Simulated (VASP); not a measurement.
# CdF2 in VASP: notebook

Aim: see how the results for CdF2 move with the level of theory and the settings. Levels: PBE, LDA, r2SCAN. Tasks: single point.

Everything below comes from runs of VASP 6.6.1. Logs are shortened: lines on timing, memory, paths and dates and some standing lists are left out, and cuts for length are marked.

## 1. The cell of the first run

The cell holds a slab with vacuum, 3 atoms: a = 3.284 Å, b = 3.284 Å, c = 28.587 Å, α = 90.00°, β = 90.00°, γ = 120.00°.

## 2. Single point, PBE

File INCAR:

```
  PREC = Accurate
  ENCUT = 520
  EDIFF = 1E-7
  ISMEAR = -1
  SIGMA = 0.02
  LREAL = False
  LASPH = True
  NELM = 60
  ALGO = Normal
  ISIF = 2
  LWAVE = False
  LCHARG = False
  LDIPOL = True
  IDIPOL = 3
  DIPOL = 0.5 0.5 0.315
  GGA = PE
  NBANDS = 20
```

File KPOINTS:

```
regular mesh
0
Gamma
  12 12 1
```

File POSCAR:

```
CdF2
1.0
    3.2840932981      0.0000000000      0.0000000000
   -1.6420466490      2.8441082246      0.0000000000
    0.0000000000      0.0000000000     28.5868290424
Cd F
1 2
Direct
    0.3333333333      0.6666666667      0.3148303013
    0.6666666667      0.3333333333      0.3580240169
    0.6666666667      0.3333333333      0.2716365856
```

Potentials or basis: VASP PAW PBE potentials, release 64 (Cd, F).

Command:

```
cat potpaw_PBE.64/Cd/POTCAR potpaw_PBE.64/F/POTCAR > POTCAR
mpirun -np 1 vasp_std > vasp.out
```

OUTCAR:

```text
PREC = Accurate
   ENCUT = 520
   EDIFF = 1E-7
   ISMEAR = -1
   LREAL = False
   LASPH = True
   NELM = 60
   ISIF = 2
   GGA = PE

 ion  position               nearest neighbor table
   1  0.333  0.667  0.315-   2 2.26   2 2.26   2 2.26   3 2.26   3 2.26   3 2.26
   2  0.667  0.333  0.358-   1 2.26   1 2.26   1 2.26
   3  0.667  0.333  0.272-   1 2.26   1 2.26   1 2.26

  LATTYP: Found a hexagonal cell.
 ALAT       =     3.2840932981
 C/A-ratio  =     8.7046336531

  Lattice vectors:

 A1 = (   3.2840932981,   0.0000000000,   0.0000000000)
 A2 = (  -1.6420466490,   2.8441082246,   0.0000000000)
 A3 = (   0.0000000000,   0.0000000000,  28.5868290424)

Analysis of symmetry for initial positions (statically):
=====================================================================
 Subroutine PRICEL returns:
 Original cell was already a primitive cell.

 Routine SETGRP: Setting up the symmetry group for a
 hexagonal supercell.

 Subroutine GETGRP returns: Found 12 space group operations
 (whereof  6 operations were pure point group operations)
 out of a pool of 24 trial point group operations.

The static configuration has the point symmetry C_3v.
 The point group associated with its full space group is D_3h.

Analysis of symmetry for dynamics (positions and initial velocities):
=====================================================================
 Subroutine PRICEL returns:
 Original cell was already a primitive cell.

 Routine SETGRP: Setting up the symmetry group for a
 hexagonal supercell.

 Subroutine GETGRP returns: Found 12 space group operations
 (whereof  6 operations were pure point group operations)
 out of a pool of 24 trial point group operations.

The dynamic configuration has the point symmetry C_3v.
 The point group associated with its full space group is D_3h.

 Subroutine INISYM returns: Found 12 space group operations
 (whereof  6 operations are pure point group operations),
 and found     1 'primitive' translations

----------------------------------------------------------------------------------------

                                     Primitive cell

  volume of cell :     267.0100

  direct lattice vectors                    reciprocal lattice vectors
     3.284093298  0.000000000  0.000000000     0.304498048  0.175802030  0.000000000
    -1.642046649  2.844108225  0.000000000     0.000000000  0.351604060  0.000000000
     0.000000000  0.000000000 28.586829042     0.000000000  0.000000000  0.034981145
[... 84 lines left out ...]
   IBRION =     -1    ionic relax: 0-MD 1-quasi-New 2-CG
   NFREE  =      0    steps in history (QN), initial steepest desc. (CG)
   ISIF   =      2    stress and relaxation
   ISYM   =      2    0-nonsym 1-usesym 2-fastsym
   POTIM  = 0.5000    time-step for ionic-motion
   TEBEG  =    0.0;   TEEND  =   0.0 temperature during run
   PSTRESS=    0.0 pullay stress
   NELECT =      26.0000    total number of electrons
   NUPDOWN=      -1.0000    fix difference up-down
   EMIN   =  10.00;   EMAX   =-10.00  energy-range for DOS
   EFERMI =   0.00;   METHOD = LEGACY
   ISMEAR =    -1;   SIGMA  =   0.02  broadening in eV -4-tet -1-fermi 0-gaus
   EFERMI_NEDOS =   21; number of points for ismear=-14 and -15
   IALGO  =     38    algorithm
   IMIX   =      4    mixing-type and parameters
     AMIX     =   0.40;   BMIX     =  1.00
     AMIX_MAG =   1.60;   BMIX_MAG =  1.00
  volume/ion in A,a.u.               =      89.00       600.62
  Fermi-wavevector in a.u.,A,eV,Ry     =   0.753165  1.423275  7.718005  0.567257
  Thomas-Fermi vector in A             =   1.850542
   LORBIT       =      0    0 simple, 1 ext, 2 COOP (PROOUT), +10 PAW based schemes
   GGA     = PE    functional components
   LHFCALC =     F    Hartree Fock is set to
   AEXX    =    0.0000 exact exchange contribution
   IVDW    =     0    specifies the selected vdW correction
   LEPSILON=     F    determine dielectric tensor
   LRPA    =     F    only Hartree local field effects (RPA)
 non-spin polarized calculation
  energy-cutoff  :      520.00
  volume of cell :      267.01
 maximum number of plane-waves:      7242
   NGX = 13   NGY = 13   NGZ =107

 dipolmoment           0.000000      0.000000     -0.000000 electrons x Angstroem

 number of electron      26.0000026 magnetization

 dipolmoment           0.000000      0.000000      0.000000 electrons x Angstroem

 Free energy of the ion-electron system (eV)
  ---------------------------------------------------
  ext. energy  EPLUGINS =         0.00000000
  ---------------------------------------------------
  free energy    TOTEN  =       -10.07286234 eV

  energy without entropy =      -10.07286234  energy(sigma->0) =      -10.07286234

 E-fermi :  -7.9969     XC(G=0):  -1.9078

 val. band max:       -8.4673485407   @ k =   0.4167   0.1667   0.0000
 cond. band min:      -5.4064467833   @ k =   0.0000   0.0000   0.0000
 fundamental gap:      3.0609017574
 Fermi energy:        -7.9969342134

 k-point     1 :       0.0000    0.0000    0.0000
  band No.  band energies     occupation
      1     -28.7315      2.00000
      2     -28.2157      2.00000
      3     -14.0115      2.00000
      4     -13.9848      2.00000
      5     -13.9848      2.00000
      6     -13.3686      2.00000
[... 426 lines left out ...]
     19       6.2238      0.00000
     20       6.2993      0.00000

------------------------ aborting loop because EDIFF is reached ----------------------------------------

 vacuum level on the upper side and lower side of the slab       (xc-potential included)        -0.076        -0.076

  FORCE on cell =-STRESS in cart. coord.  units (eV):
  Direction    XX          YY          ZZ          XY          YZ          ZX
  --------------------------------------------------------------------------------------
  -------------------------------------------------------------------------------------
  Total        1.4831916      1.4831916      1.0800198      0.0000000     -0.0000000     -0.0000000
  in kB        8.8998003      8.8998003      6.4805925      0.0000000     -0.0000000     -0.0000000
  external PRESSURE =       8.0933977 kB  Pullay stress =       0.0000000 kB

 VOLUME and BASIS-vectors are now :
 -----------------------------------------------------------------------------
  energy-cutoff  :      520.00
  volume of cell :      267.01
      direct lattice vectors                 reciprocal lattice vectors
     3.284093298  0.000000000  0.000000000     0.304498048  0.175802030  0.000000000
    -1.642046649  2.844108225  0.000000000     0.000000000  0.351604060  0.000000000
     0.000000000  0.000000000 28.586829042     0.000000000  0.000000000  0.034981145

 POSITION                                       TOTAL-FORCE (eV/Angst)
 -----------------------------------------------------------------------------------
     -0.00000      1.89607      9.00000        -0.000000      0.000000     -0.000000
      1.64205      0.94804     10.23477         0.000000     -0.000000      0.472249
      1.64205      0.94804      7.76523        -0.000000     -0.000000     -0.472249
 -----------------------------------------------------------------------------------
    total drift:                               -0.000001      0.000001      0.000005

  FREE ENERGIE OF THE ION-ELECTRON SYSTEM (eV)
  ---------------------------------------------------
  free  energy   TOTEN  =       -10.0728623422 eV

  energy  without entropy=      -10.0728623422  energy(sigma->0) =      -10.07286234

 vacuum level on the upper side and lower side of the slab         1.150         1.150
```

OSZICAR:

```text
N       E                     dE             d eps       ncg     rms          rms(c)
DAV:   1     0.248912145318E+03    0.24891E+03   -0.10185E+04   792   0.971E+02
DAV:   2     0.155973472294E+02   -0.23331E+03   -0.22179E+03  1056   0.258E+02
DAV:   3    -0.117940931774E+02   -0.27391E+02   -0.27312E+02   904   0.103E+02
[... 17 lines left out ...]
DAV:  21    -0.100728598251E+02   -0.21527E-05   -0.81550E-08   764   0.251E-03    0.837E-04
DAV:  22    -0.100728612478E+02   -0.14227E-05   -0.74169E-08   700   0.205E-03    0.161E-04
DAV:  23    -0.100728618777E+02   -0.62989E-06   -0.71086E-09   740   0.647E-04    0.138E-04
DAV:  24    -0.100728622425E+02   -0.36481E-06   -0.30236E-09   668   0.266E-04    0.401E-05
DAV:  25    -0.100728623422E+02   -0.99693E-07   -0.65540E-10   724   0.172E-04
   1 F= -.10072862E+02 E0= -.10072862E+02  d E =-.174788E-10
```

Wall time 2.3 min (1 thread of Oxide Virtual Turin-like, shared host); peak memory 0.32 GiB.

Results:

* Free energy: -10.0729 eV
* Largest force: 0.472 eV/Å
* Band gap on the k mesh: 3.06 eV (least direct gap 3.49 eV)

Forces on the atoms (eV/Å):
```
Cd   0.000  0.000  0.000
F    0.000  0.000  0.472
F    0.000  0.000 -0.472
```

## 3. Single point, LDA

File INCAR:

```
PREC = Accurate
ENCUT = 520
EDIFF = 1E-6
ISMEAR = 0
SIGMA = 0.01
LREAL = False
LASPH = True
NELM = 60
ALGO = Normal
ISIF = 2
LWAVE = False
LCHARG = False
LDIPOL = True
IDIPOL = 3
DIPOL = 0.5 0.5 0.315
GGA = CA
NBANDS = 20
```

File KPOINTS:

```
Automatic mesh
0
Gamma
  12 12 1
```

POSCAR is that of step 2.

Potentials or basis: VASP PAW LDA potentials, release 64 (Cd, F).

Command:

```
cat potpaw_LDA.64/Cd/POTCAR potpaw_LDA.64/F/POTCAR > POTCAR
mpirun -np 1 vasp_std > vasp.out
```

It took 2.1 min on 1 thread of Oxide Virtual Turin-like, shared host; peak memory 0.28 GiB.

It converged, with:

```yaml
Free_energy: -11.6697 eV
Largest_force: 0.193 eV/Å
Band_gap_on_the_k_mesh: 2.89 eV (least direct gap 3.32 eV)
```

Forces in eV/Å, atoms in the order of the input:
```
Cd   0.000  0.000  0.000
F    0.000  0.000 -0.193
F    0.000  0.000  0.193
```

Levels at points of the mesh, in eV from the valence-band top:
```
           k point  band 10  band 11  band 12  band 13  band 14  band 15  band 16  band 17
(0.00, 0.00, 0.00)    -0.47    -0.45    -0.43    -0.43     2.89     7.80     9.76    10.05
(0.50, 0.00, 0.00)    -1.65    -1.39    -0.13    -0.02     7.32     7.89    11.95    13.41
```

## 4. Single point, PBE

This run uses another cell than the first one.

File INCAR:

```
SYSTEM = CdF2
ALGO = Normal
DIPOL = 0.5 0.5 0.315
EDIFF = 1E-6
ENCUT = 520
GGA = PE
IDIPOL = 3
ISIF = 2
ISMEAR = -1
LASPH = .TRUE.
LCHARG = .FALSE.
LDIPOL = .TRUE.
LREAL = .FALSE.
LWAVE = .FALSE.
NBANDS = 20
NELM = 100
PREC = Accurate
SIGMA = 0.02
```

File KPOINTS:

```
k-points
0
G
  12 12 1
  0 0 0
```

File POSCAR:

```
CdF2
1.0
    3.3407233236      0.0000000000      0.0000000000
   -1.6703616618      2.8931512652      0.0000000000
    0.0000000000      0.0000000000     28.5868290424
Cd F
1 2
Direct
    0.3333333333      0.6666666667      0.3148303013
    0.6666666667      0.3333333333      0.3585786556
    0.6666666667      0.3333333333      0.2710819469
```

Potentials or basis: VASP PAW PBE potentials, release 64 (Cd, F).

Command:

```
cat potpaw_PBE.64/Cd/POTCAR potpaw_PBE.64/F/POTCAR > POTCAR
mpirun -np 1 vasp_std > vasp.out
```

OUTCAR:

```text
SYSTEM = CdF2
   EDIFF = 1E-6
   ENCUT = 520
   GGA = PE
   ISIF = 2
   ISMEAR = -1
   LASPH = .TRUE.
   LREAL = .FALSE.
   NELM = 100
   PREC = Accurate

 ion  position               nearest neighbor table
   1  0.333  0.667  0.315-   2 2.30   2 2.30   2 2.30   3 2.30   3 2.30   3 2.30
   2  0.667  0.333  0.359-   1 2.30   1 2.30   1 2.30
   3  0.667  0.333  0.271-   1 2.30   1 2.30   1 2.30

  LATTYP: Found a hexagonal cell.
 ALAT       =     3.3407233236
 C/A-ratio  =     8.5570776965

  Lattice vectors:

 A1 = (   3.3407233236,   0.0000000000,   0.0000000000)
 A2 = (  -1.6703616618,   2.8931512652,   0.0000000000)
 A3 = (   0.0000000000,   0.0000000000,  28.5868290424)

Analysis of symmetry for initial positions (statically):
=====================================================================
 Subroutine PRICEL returns:
 Original cell was already a primitive cell.

 Routine SETGRP: Setting up the symmetry group for a
 hexagonal supercell.

 Subroutine GETGRP returns: Found 12 space group operations
 (whereof  6 operations were pure point group operations)
[... 167 lines left out ...]

 val. band max:       -8.4918149203   @ k =   0.3333   0.3333   0.0000
 cond. band min:      -5.5689709336   @ k =   0.0000   0.0000   0.0000
 fundamental gap:      2.9228439867
 Fermi energy:        -7.9584044059

 k-point     1 :       0.0000    0.0000    0.0000
  band No.  band energies     occupation
      1     -28.5976      2.00000
      2     -28.1359      2.00000
      3     -14.0033      2.00000
      4     -14.0033      2.00000
      5     -13.9989      2.00000
      6     -13.4572      2.00000
[... 426 lines left out ...]
     19       6.0059      0.00000
     20       6.0640      0.00000

------------------------ aborting loop because EDIFF is reached ----------------------------------------

 vacuum level on the upper side and lower side of the slab       (xc-potential included)        -0.309        -0.309

  FORCE on cell =-STRESS in cart. coord.  units (eV):
  Direction    XX          YY          ZZ          XY          YZ          ZX
  --------------------------------------------------------------------------------------
  -------------------------------------------------------------------------------------
  Total        0.2322793      0.2322793      0.1157729     -0.0000000      0.0000000      0.0000000
  in kB        1.3469253      1.3469253      0.6713360     -0.0000000      0.0000000      0.0000000
  external PRESSURE =       1.1217289 kB  Pullay stress =       0.0000000 kB

 VOLUME and BASIS-vectors are now :
 -----------------------------------------------------------------------------
  energy-cutoff  :      520.00
  volume of cell :      276.30
      direct lattice vectors                 reciprocal lattice vectors
     3.340723324  0.000000000  0.000000000     0.299336372  0.172821935  0.000000000
    -1.670361662  2.893151265  0.000000000     0.000000000  0.345643870  0.000000000
     0.000000000  0.000000000 28.586829042     0.000000000  0.000000000  0.034981145

 POSITION                                       TOTAL-FORCE (eV/Angst)
 -----------------------------------------------------------------------------------
     -0.00000      1.92877      9.00000         0.000000     -0.000000     -0.000000
      1.67036      0.96438     10.25063        -0.000000      0.000000      0.082204
      1.67036      0.96438      7.74937         0.000000      0.000000     -0.082204
 -----------------------------------------------------------------------------------
    total drift:                                0.000001     -0.000001      0.000006

  FREE ENERGIE OF THE ION-ELECTRON SYSTEM (eV)
  ---------------------------------------------------
  free  energy   TOTEN  =       -10.1132248613 eV

  energy  without entropy=      -10.1132248613  energy(sigma->0) =      -10.11322486

 vacuum level on the upper side and lower side of the slab         0.893         0.893
```

It took 3.8 min on 1 thread of Oxide Virtual Turin-like, shared host; peak memory 0.43 GiB.

Results:

| Quantity | Value |
| --- | --- |
| Free energy | -10.1132 eV |
| Largest force | 0.082 eV/Å |
| Band gap on the k mesh | 2.92 eV (least direct gap 3.30 eV) |

Forces in eV/Å, atoms in the order of the input:
```
Cd   0.000  0.000  0.000
F    0.000  0.000  0.082
F    0.000  0.000 -0.082
```

Levels at points of the mesh, in eV from the valence-band top:
```tsv
k point	band 11	band 12	band 13	band 14	band 15	band 16
(0.00, 0.00, 0.00)	-0.43	-0.43	-0.38	2.92	7.78	9.36
(0.50, 0.00, 0.00)	-1.29	-0.19	-0.01	7.11	7.88	11.83
```

## 5. Single point, r2SCAN

File POSCAR:

```
CdF2
1.0
    3.2840932981      0.0000000000      0.0000000000
   -1.6420466490      2.8441082246      0.0000000000
    0.0000000000      0.0000000000     28.5868290424
Cd F
1 2
Direct
    0.3333333333      0.6666666667      0.3148303013
    0.6666666667      0.3333333333      0.3580240169
    0.6666666667      0.3333333333      0.2716365856
```

File INCAR.step1:

```
SYSTEM = CdF2
PREC     = Accurate       ! precision mode
ENCUT    = 520            ! plane-wave cutoff, eV
ISMEAR   = -1             ! smearing method
SIGMA    = 0.02           ! smearing width, eV
LREAL    = .FALSE.        ! projectors in reciprocal space
LASPH    = .TRUE.         ! aspherical terms in the spheres
NELM     = 100            ! most SCF steps
LDIPOL   = .TRUE.       
IDIPOL   = 3            
DIPOL    = 0.5 0.5 0.315
NBANDS   = 20             ! bands
GGA      = PE             ! functional
ALGO     = Normal         ! electronic algorithm
EDIFF    = 1E-4           ! SCF threshold, eV
LWAVE    = .TRUE.         ! write WAVECAR
LCHARG   = .FALSE.        ! write CHGCAR
```

File INCAR.step2:

```
SYSTEM = CdF2
PREC     = Accurate       ! precision mode
ENCUT    = 520            ! plane-wave cutoff, eV
EDIFF    = 1E-6           ! SCF threshold, eV
ISMEAR   = -1             ! smearing method
SIGMA    = 0.02           ! smearing width, eV
LREAL    = .FALSE.        ! projectors in reciprocal space
LASPH    = .TRUE.         ! aspherical terms in the spheres
NELM     = 100            ! most SCF steps
ALGO     = Normal         ! electronic algorithm
ISIF     = 2              ! what is computed and relaxed
LWAVE    = .FALSE.        ! write WAVECAR
LCHARG   = .FALSE.        ! write CHGCAR
LDIPOL   = .TRUE.       
IDIPOL   = 3            
DIPOL    = 0.5 0.5 0.315
METAGGA  = R2SCAN         ! meta-GGA
LMIXTAU  = .TRUE.       
NBANDS   = 20             ! bands
ISTART   = 1
```

File KPOINTS:

```
Automatic mesh
0
G
  12 12 1
  0 0 0
```

Command:

```
cat potpaw_PBE.64/Cd/POTCAR potpaw_PBE.64/F/POTCAR > POTCAR
cp INCAR.step1 INCAR
mpirun -np 1 vasp_std > vasp.out
cp INCAR.step2 INCAR
mpirun -np 1 vasp_std > vasp.out
```

Run time: 17 min. Hardware: 1 thread of Oxide Virtual Turin-like, shared host; peak memory 0.4 GiB.

Results (log left out):

```
Free energy            : -32.6674 eV
Largest force          : 0.129 eV/Å
Band gap on the k mesh : 3.63 eV (least direct gap 4.06 eV)
```

Forces in eV/Å, atoms in the order of the input:
```
Cd   0.000  0.000  0.000
F    0.000  0.000  0.129
F    0.000  0.000 -0.129
```

Levels at points of the mesh, in eV from the valence-band top:
```tsv
k point	band 11	band 12	band 13	band 14	band 15	band 16
(0.00, 0.00, 0.00)	-0.44	-0.43	-0.43	3.63	8.79	10.17
(0.50, 0.00, 0.00)	-1.36	-0.14	-0.01	8.26	8.83	13.10
```

Caveat: the PAW data sets were made with another functional, which shifts forces and pressure a little.

## 6. Overview

| level | potentials or basis | cell | smearing | gap on the mesh (eV) | largest force (eV/Å) |
| --- | --- | --- | --- | --- | --- |
| PBE | VASP PAW PBE potentials, release 64 (Cd, F) | a = 3.284, b = 3.284, c = 28.587 Å, angles 90.0, 90.0, 120.0°, 3 atoms, atomic positions A | fermi-dirac 0.02 eV | 3.06 | 0.47 |
| LDA | VASP PAW LDA potentials, release 64 (Cd, F) | a = 3.284, b = 3.284, c = 28.587 Å, angles 90.0, 90.0, 120.0°, 3 atoms, atomic positions A | gaussian 0.01 eV | 2.89 | 0.19 |
| PBE | VASP PAW PBE potentials, release 64 (Cd, F) | a = 3.341, b = 3.341, c = 28.587 Å, angles 90.0, 90.0, 120.0°, 3 atoms, atomic positions B | fermi-dirac 0.02 eV | 2.92 | 0.08 |
| r2SCAN | VASP PAW PBE potentials, release 64 (Cd, F) | a = 3.284, b = 3.284, c = 28.587 Å, angles 90.0, 90.0, 120.0°, 3 atoms, atomic positions A | fermi-dirac 0.02 eV | 3.63 | 0.13 |

Alike in all rows: task single point; no spin polarisation; k mesh 12 × 12 × 1; cutoff (eV) 520.

Caveats: the PAW data sets were made with another functional, which shifts forces and pressure a little (at least some runs).

Total energies depend on the potentials used, so only differences within one code and one set of settings carry meaning.
